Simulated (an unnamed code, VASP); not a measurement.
## ZnS in VASP and in the unnamed code

```
Zn S
1.0
     3.86465    0.00000    0.00000
     0.00000    6.33599    0.00000
     0.00000    0.00000    6.44362
Zn S
4 4
Direct
  0.50000 0.00000 0.00000
  0.00000 0.50000 0.16666
  0.00000 0.00000 0.50000
  0.50000 0.50000 0.66666
  0.50000 0.62300 0.00000
  0.00000 0.12300 0.16666
  0.00000 0.62300 0.50000
  0.50000 0.12300 0.66666
```

Alike in both runs: task single point; functional PBEsol; k mesh 6 × 4 × 4; occupations gaussian, width 0.1 eV; no spin polarisation.

|  | VASP | unnamed code |
| --- | --- | --- |
| version | VASP 6.6.1 | unnamed code |
| potentials or method | VASP PAW PBE potentials, release 64 (Zn, S) | scalar-relativistic, plane waves, PAW |
| plane-wave cutoff (eV) | 500 | 420 |
| valence electrons in the cell | 72 | 72 |

The unnamed code gave:

* gap on the k mesh at the Fermi level (eV): 1.94
* least direct gap on the mesh (eV): 1.94
* pressure (GPa): -1.7
* rms of the force components (eV/Å): 0.170

Problem. Estimate VASP's values.

Solution. gap on the k mesh at the Fermi level (eV): 1.95; least direct gap on the mesh (eV): 1.95; pressure (GPa): -1.5; rms of the force components (eV/Å): 0.172.

VASP's potentials were made for PBE, not for PBEsol, and the unnamed code warns of the same on its side. With one functional, cell and mesh, what is left measures potentials, basis and numerics. The unnamed code's warnings: structure snapped to symmetry.

How long it took:

|  | VASP | unnamed code |
| --- | --- | --- |
| wall time | not given | 1.5 s |
| run on | 1 core | 6 threads |
| processor | virtual AMD Turin | AMD EPYC 9R45 (Zen 5) |
| launch command | `mpirun -np 1 vasp_std > vasp.out` | `dft run input.yaml --threads 6 --pin off --max-ram 17408MiB --backend cpu --events-out ev --progress --plain --runs-dir out` |

Each time is that of a single run on a host shared with other jobs, which can slow it. A time includes anything else that the run computed. The unnamed code was a development build.
